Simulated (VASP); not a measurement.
Input of a VASP 6.6.1 run:

File POSCAR:

```
HfO2
1.0
    3.6482265184      0.0000000000      0.0000000000
    0.0000000000      3.6482265184      0.0000000000
    0.0000000000      0.0000000000      5.3062688950
Hf O
2 4
Direct
    0.5000000000      0.5000000000      0.5000000000
    0.0000000000      0.0000000000      0.0000000000
    0.0000000000      0.5000000000      0.6850382061
    0.5000000000      0.0000000000      0.8149617939
    0.5000000000      0.0000000000      0.3149617939
    0.0000000000      0.5000000000      0.1850382061
```

INCAR.step1

```
SYSTEM = HfO2
  PREC = Accurate
  ENCUT = 520
  EDIFF = 1E-5
  ISMEAR = 0
  SIGMA = 0.01
  LREAL = .False.
  LASPH = .True.
  NELM = 60
  ALGO = Normal
  ISIF = 2
  LWAVE = .True.
  LCHARG = .False.
  GGA = PE
  NBANDS = 31
  KPAR = 2
```

File INCAR.step2:

```
SYSTEM = HfO2
  PREC = Accurate
  ENCUT = 520
  EDIFF = 1E-6
  ISMEAR = 0
  SIGMA = 0.01
  LREAL = .False.
  LASPH = .True.
  NELM = 60
  ALGO = Normal
  ISIF = 2
  LWAVE = .False.
  LCHARG = .False.
  GGA = PE
  LHFCALC = .True.
  HFSCREEN = 0.2079
  PRECFOCK = Fast
  ISTART = 1
  NBANDS = 31
  KPAR = 2
```

The input KPOINTS:

```
regular mesh
0
Gamma
  4 4 4
  0 0 0
```

Potentials or basis: VASP PAW PBE potentials, release 64 (Hf_pv, O).

Launch:

```bash
$ cat potpaw_PBE.64/Hf_pv/POTCAR potpaw_PBE.64/O/POTCAR > POTCAR
$ cp INCAR.step1 INCAR
$ mpirun -np 2 vasp_std > vasp.out
$ cp INCAR.step2 INCAR
$ mpirun -np 2 vasp_std > vasp.out
```

Problem. What does it give for the pressure?

Solution. -14.6 GPa.

Problem. Estimate the band gap on the k mesh.

Solution. 6.13 eV (least direct gap 6.27 eV).

Problem. Estimate the largest force.

Solution. 0.086 eV/Å.

Stress tensor (GPa, compression positive):
```
-16.48   0.00   0.00
  0.00 -16.48   0.00
  0.00   0.00 -10.89
```

Caveat: the k points lie up to 0.43 Å⁻¹ apart; the cell differs from its parent crystal (strain +2.0%); the PAW data sets were made with another functional, which shifts forces and pressure a little; spin-orbit coupling is left out, which moves the levels of the heavy elements. A k mesh can miss the band edges.

Cost: the HSE06 single point behind this (6 atoms in its input) took 10 min (wall time) on 2 MPI ranks of Intel Xeon 6975P-C (Granite Rapids). The host was shared with other jobs, which can slow a run.
